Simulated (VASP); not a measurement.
# LiHf8O16 (a cell with a defect) in VASP: a series of runs, part 2 of 2

VASP 6.6.1.

## 4. Single point, PBE

File INCAR:

```
SYSTEM = LiHf8O16
PREC     = Accurate       ! precision mode
ENCUT    = 650            ! plane-wave cutoff, eV
EDIFF    = 1E-6           ! SCF threshold, eV
ISMEAR   = -1             ! smearing method
SIGMA    = 0.01           ! smearing width, eV
LREAL    = Auto         
LASPH    = .True.         ! aspherical terms in the spheres
NELM     = 120            ! most SCF steps
ALGO     = Normal         ! electronic algorithm
ISIF     = 2              ! what is computed and relaxed
LWAVE    = .False.        ! write WAVECAR
LCHARG   = .False.        ! write CHGCAR
GGA      = PE             ! functional
NBANDS   = 108            ! bands
NELECT   = 178.0        
GGA_COMPAT= .False.      
ISYM     = -1
```

File KPOINTS:

```
explicit points
1
Reciprocal
  0.25000000   0.25000000   0.25000000 1
```

File POSCAR:

```
LiHf8O16
1.0
    0.0000000000      5.0697034800      5.1017273300
    5.2943205200      0.0000000000      5.1017273300
    5.2943205200      5.0697034800      0.0000000000
Hf O Li
8 16 1
Direct
    0.2390481124      0.0081642372      0.0235064937
    0.7343647908      0.5121540034      0.5442342486
    0.3104850051      0.4676875124      0.9792904277
    0.7783106346      0.9797933211      0.4911036468
    0.2252186602      0.0334149191      0.5013045013
    0.7121979734      0.5421352330     -0.0057704645
    0.2601447782      0.4957554788      0.4735592766
    0.7618194994      0.9858119248      0.9769591165
    0.0215795224      0.3202145186      0.0432579975
    0.5225903215      0.8198010995      0.5660398167
    0.4171613095      0.4531801872      0.6706257814
    0.9090781804      0.9471113780      0.1768904609
    0.1049135679      0.3996206484      0.3450044617
    0.6023936860      0.8992977029      0.8468818050
    0.3513625912      0.6493870902      0.1047015572
    0.8551371787      0.1474048368      0.6097822252
    0.1445485980      0.8580139988      0.4039961071
    0.6567710034      0.3502757609      0.9013656867
    0.3995774837      0.1053479726      0.1396039518
    0.9004536059      0.6021506111      0.6425534024
    0.2027366087      0.1622793711      0.7125482829
    0.6823964756      0.6586259972      0.2289793116
    0.0613547801      0.7544765513      0.8749463307
    0.5704835175      0.2808146250      0.3440417635
    0.9451115051      0.4721563206      0.1910326546
```

On the command line:

```
cat potpaw_PBE.64/Hf_pv/POTCAR potpaw_PBE.64/O/POTCAR potpaw_PBE.64/Li_sv/POTCAR > POTCAR
mpirun -np 1 vasp_std > vasp.out
```

It took 3.6 min on 1 thread of AMD EPYC 7R43 (Zen 3), shared host; peak memory 0.49 GiB.

The run converged. Its results:

```yaml
Free_energy: -249.4133 eV
Largest_force: 0.143 eV/Å
```

Forces in eV/Å, atoms in the order of the input:
```
Hf   0.035 -0.019 -0.011
Hf   0.120  0.011 -0.057
Hf  -0.049  0.037  0.065
Hf  -0.032  0.017 -0.010
Hf   0.040 -0.019  0.027
Hf  -0.005 -0.069 -0.029
Hf  -0.041  0.007 -0.011
Hf  -0.038  0.008  0.001
O   -0.125 -0.044 -0.055
O   -0.064 -0.035 -0.016
O    0.038 -0.013  0.014
O    0.031 -0.041  0.003
O    0.001  0.111  0.010
O   -0.023  0.047 -0.004
O   -0.020  0.044  0.032
O   -0.012  0.044  0.010
O    0.012 -0.038  0.010
O    0.036 -0.092  0.022
O    0.007 -0.032  0.020
O    0.001 -0.041 -0.011
O   -0.042  0.033 -0.004
O    0.020 -0.010  0.010
O    0.065  0.043 -0.034
O    0.049  0.047 -0.016
Li  -0.005  0.003  0.035
```

Levels at points of the mesh, in eV from the Fermi level:
| k point | band 86 | band 87 | band 88 | band 89 | band 90 | band 91 | band 92 | band 93 |
| --- | --- | --- | --- | --- | --- | --- | --- | --- |
| (0.25, 0.25, 0.25) | -0.78 | -0.70 | -0.47 | -0.37 | 4.24 | 4.48 | 4.60 | 4.67 |

Caveat: the cell carries a net charge on a neutralising background, which shifts energy and pressure; the cell is charged against a uniform background, so pressure and absolute levels hang on convention; spin-orbit coupling is left out, which moves the levels of the heavy elements.

## 5. Single point, PBE

File INCAR:

```
SYSTEM = LiHf8O16
  PREC = Accurate
  ENCUT = 650
  EDIFF = 1E-6
  ISMEAR = -1
  SIGMA = 0.01
  LREAL = Auto
  LASPH = .True.
  NELM = 120
  ALGO = Normal
  ISIF = 2
  LWAVE = .False.
  LCHARG = .False.
  GGA = PE
  NBANDS = 108
  NELECT = 178.0
  GGA_COMPAT = .False.
  ISYM = -1
```

KPOINTS is that of step 4.

File POSCAR:

```
LiHf8O16
1.0
    0.0000000000      5.0697034800      5.1017273300
    5.2943205200      0.0000000000      5.1017273300
    5.2943205200      5.0697034800      0.0000000000
Hf O Li
8 16 1
Direct
    0.2396444412      0.0042061058      0.0247834500
    0.7293378794      0.5160463972      0.5471034402
    0.2919385717      0.4706186464      0.9851213246
    0.7761169880      0.9743754281      0.4930844604
    0.2228231381      0.0252065817      0.5090776554
    0.7122515682      0.5399529474     -0.0052254050
    0.2601332817      0.4911873500      0.4741952673
    0.7596684462      0.9857413776      0.9767066761
    0.0308292700      0.3265583131      0.0292002763
    0.5253477381      0.8232159061      0.5616866460
    0.4135601916      0.4570441573      0.6686192735
    0.9075610254      0.9479005443      0.1746527612
    0.1044635160      0.3948228699      0.3447077243
    0.6023551323      0.8950396726      0.8484441164
    0.3489469194      0.6465606159      0.1067562611
    0.8497943387      0.1522890086      0.6015193385
    0.1400699439      0.8567346031      0.4027365557
    0.6467798798      0.3510404015      0.9042715832
    0.3974561153      0.0977014728      0.1423655944
    0.8996350349      0.5979808716      0.6441562403
    0.2050180532      0.1612874898      0.7106899400
    0.7007651086      0.6490951553      0.2230218581
    0.0692789903      0.7723453699      0.8528159643
    0.5778230729      0.2815684070      0.3410705110
    0.9240675060      0.3846864842      0.2576728115
```

On the command line:

```
cat potpaw_PBE.64/Hf_pv/POTCAR potpaw_PBE.64/O/POTCAR potpaw_PBE.64/Li_sv/POTCAR > POTCAR
mpirun -np 1 vasp_std > vasp.out
```

It took 3.2 min on 1 thread of AMD EPYC 7R43 (Zen 3), shared host; peak memory 0.49 GiB.

Results (log left out):

| Property | Result |
| --- | --- |
| Free energy | -250.0091 eV |
| Largest force | 1.289 eV/Å |

Forces in eV/Å, atoms in the order of the input:
```
Hf   0.022  0.001  0.029
Hf   0.218 -0.031  0.005
Hf   0.083 -0.122 -0.040
Hf  -0.047  0.004 -0.024
Hf   0.066  0.077 -0.036
Hf   0.026 -0.047  0.030
Hf  -0.057  0.009  0.001
Hf  -0.013 -0.014  0.039
O   -0.185 -0.107  0.178
O   -0.044 -0.050  0.103
O    0.096 -0.072  0.064
O    0.053 -0.074  0.043
O   -0.026  0.079  0.055
O   -0.014  0.056  0.009
O    0.018  0.044  0.041
O   -0.030 -0.103  0.064
O    0.010 -0.094  0.011
O    0.093 -0.153 -0.006
O   -0.028 -0.029 -0.020
O    0.008 -0.038 -0.001
O   -0.041  0.036  0.055
O   -0.147  0.123  0.162
O    0.043 -0.106  0.299
O    0.059  0.085  0.107
Li  -0.164  0.523 -1.167
```

Levels at points of the mesh, in eV from the Fermi level:
```tsv
k point	band 85	band 86	band 87	band 88	band 89	band 90	band 91	band 92	band 93	band 94
(0.25, 0.25, 0.25)	-0.87	-0.79	-0.69	-0.48	-0.36	4.14	4.45	4.60	4.68	4.75
```

Caveat: the cell carries a net charge on a neutralising background, which shifts energy and pressure; the cell is charged against a uniform background, so pressure and absolute levels hang on convention; spin-orbit coupling is left out, which moves the levels of the heavy elements.
